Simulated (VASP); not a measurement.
Input of a VASP 6.6.1 run:

The input INCAR:

```
SYSTEM = Hf8O17
PREC = Accurate ; ENCUT = 520
EDIFF = 1E-6 ; ISMEAR = -1
SIGMA = 0.01 ; LREAL = .FALSE.
LASPH = .TRUE. ; NELM = 120
ALGO = Normal ; ISIF = 2
LWAVE = .FALSE. ; LCHARG = .TRUE.
GGA = PE ; LELF = .TRUE.
LVHAR = .TRUE. ; NBANDS = 109
GGA_COMPAT = .FALSE.
```

Contents of KPOINTS:

```
Automatic mesh
0
G
  1 1 1
  0 0 0
```

Contents of POSCAR:

```
Hf8O17
1.0
   -3.6047748000      3.6047748000      5.2647067900
    3.6047748000     -3.6047748000      5.2647067900
    3.6047748000      3.6047748000     -5.2647067900
Hf O
8 17
Direct
    0.0172524858      0.0139968265      0.5588243127
    0.0196900729      0.5680317924      0.0461975846
    0.5377312119      0.0731377083      0.0657973213
    0.5445994817      0.5220977046      0.5898191874
    0.0432646313      0.0248421143      0.0452828922
    0.0135802973      0.5253341416      0.5475555321
    0.4967210376      0.0281274560      0.5576284257
    0.5499749887      0.5551435013      0.0705432866
   -0.0452288794      0.3102074393      0.6309008190
    0.1219420420      0.9296787492      0.3069004770
    0.6175318012      0.4302834764      0.3066140519
    0.5062990819      0.8363862466      0.7000811827
    0.3862340417      0.1880110645      0.8062656335
    0.3431924000      0.7011288609      0.1584902477
    0.8647314055      0.2059271266      0.1678843167
    0.8907743878      0.6857089381      0.8051065587
    0.1131067127      0.2888947940      0.0239996516
    0.1781002257      0.8875344610      0.7987204648
    0.6802395377      0.3838643272      0.8004416865
    0.6841035497      0.8651639566      0.1583412249
    0.3997105529      0.1474651544      0.3019401982
    0.3237235001      0.4940282000      0.6914177274
    0.7881764061     -0.0427337269      0.6261517193
    0.9053250564      0.6384677844      0.2971007728
    0.2296357762     -0.5154385520     -0.7000842271
```

Potentials or basis: VASP PAW PBE potentials, release 64 (Hf_pv, O).

Command:

```bash
$ cat potpaw_PBE.64/Hf_pv/POTCAR potpaw_PBE.64/O/POTCAR > POTCAR
$ mpirun -np 1 vasp_gam > vasp.out
```

**Question.** Estimate the largest force.

**Answer.** 0.266 eV/Å.

**Question.** Estimate the pressure.

**Answer.** 0.9 GPa.

Stress tensor (GPa, compression positive):
```
-1.34  2.33  1.84
 2.33  4.02 -0.35
 1.84 -0.35  0.10
```

Caveat: the k points lie up to 1.06 Å⁻¹ apart, too coarse for converged energies, forces and pressures.

Run time: the PBE single point behind this (25 atoms in its input) took 2.9 min of wall time on one MPI rank of Intel Xeon (Emerald Rapids). The host was shared, so the time is rough.
